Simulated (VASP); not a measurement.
# CdS: electric field gradients with PBE

The system is CdS.

```
Cd S
1.0
     0.00000    2.94295    3.03124
     2.94295    0.00000    3.03124
     2.94295    2.94295    0.00000
Cd S
1 1
Direct
  0.00000 0.00000 0.00000
  0.75000 0.75000 0.75000
```

This cell differs from its parent crystal: zz strain of +3 %.

```yaml
Program: VASP 6.6.1
Task: electric field gradients
Functional: PBE
Potentials_or_basis: VASP PAW PBE potentials, release 64 (Cd, S)
Cutoff: 400 eV
k_mesh: 7 × 7 × 7
Occupations: fermi-dirac, width 0.02 eV
Spin: no spin polarisation
Dipole_correction: no
Further_INCAR_settings: ALGO = Normal; EDIFF = 1e-08; NBANDS = 16
```

| Quantity | Value |
| --- | --- |
| Pressure | -0.6 GPa |
| Band gap on the k mesh | 0.99 eV |
| Largest electric field gradient by atom | Cd -8.6; S +5.8 V/Å² |

Stress tensor (GPa, compression positive):
```
-0.39  0.00  0.00
 0.00 -0.39  0.00
 0.00  0.00 -1.01
```

Levels at points of the mesh, in eV from the valence-band top:
| k point | band 6 | band 7 | band 8 | band 9 | band 10 | band 11 | band 12 | band 13 |
| --- | --- | --- | --- | --- | --- | --- | --- | --- |
| (0.00, 0.00, 0.00) | -7.16 | -0.09 | 0.00 | 0.00 | 0.99 | 6.52 | 6.52 | 6.53 |

Electric field gradients, principal values (V/Å²):
```csv
atom,least,middle,greatest (by size)
1 Cd,4.318,4.321,-8.639
2 S,-2.909,-2.910,5.820
```

Run time: 17 s on 1 thread of Intel(R) Xeon(R) Platinum 8488C (Sapphire Rapids) (shared host), peak memory 0.16 GiB.

Caveat: the cell differs from its parent crystal (zz strain of +3 %); without QUAD_EFG the Cq values of the log hold for a quadrupole moment of 1 mb, not for the nuclei.
